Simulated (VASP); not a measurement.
In2SeS (an interface model): single point with PBEsol+D4

The system is In2SeS (an interface model).

```
CELL_PARAMETERS angstrom
3.89261 0.00000 0.00000
-1.94631 3.37110 0.00000
0.00000 0.00000 28.76000
ATOMIC_POSITIONS crystal
Se 0.66667 0.33333 0.26783
Se 0.66667 0.33333 0.45636
In 0.33333 0.66667 0.31425
In 0.33333 0.66667 0.41006
In 0.33333 0.66667 0.59250
In 0.33333 0.66667 0.68880
S 0.00000 0.00000 0.55245
S 0.00000 0.00000 0.72889
```

```json
{"Program": "VASP 6.6.1", "Task": "single point", "Functional": "PBEsol", "Dispersion": "D4", "Potentials or basis": "VASP PAW PBE potentials, release 64 (Se, In_d, S)", "Cutoff": "400 eV", "k mesh": "12 × 12 × 1", "Occupations": "gaussian, width 0.04 eV", "Spin": "no spin polarisation"}
```

- Largest force: 0.022 eV/Å
- Band gap on the k mesh: 1.17 eV (least direct gap 1.24 eV)
- Dispersion energy per atom: -0.163 eV

Forces on the atoms (eV/Å):
```
Se   0.000  0.000 -0.020
Se   0.000  0.000  0.018
In   0.000  0.000  0.020
In   0.000  0.000 -0.022
In   0.000  0.000  0.011
In   0.000  0.000 -0.010
S    0.000  0.000 -0.006
S    0.000  0.000  0.008
```

Levels at points of the mesh, in eV from the valence-band top:
```csv
k point,band 35,band 36,band 37,band 38,band 39,band 40,band 41,band 42
"(0.00, 0.00, 0.00)",-0.47,-0.38,-0.38,-0.07,1.17,2.05,2.58,3.01
"(0.50, 0.00, 0.00)",-1.62,-1.43,-1.41,-1.10,1.72,1.89,2.27,2.57
```

Run time: 12 min on 1 thread of Oxide Virtual Turin-like Processor, with other jobs on the host, peak memory 0.47 GiB.

Caveat: the PAW data sets were made with another functional, which shifts forces and pressure a little; spin-orbit coupling is left out, which moves the levels of the heavy elements.
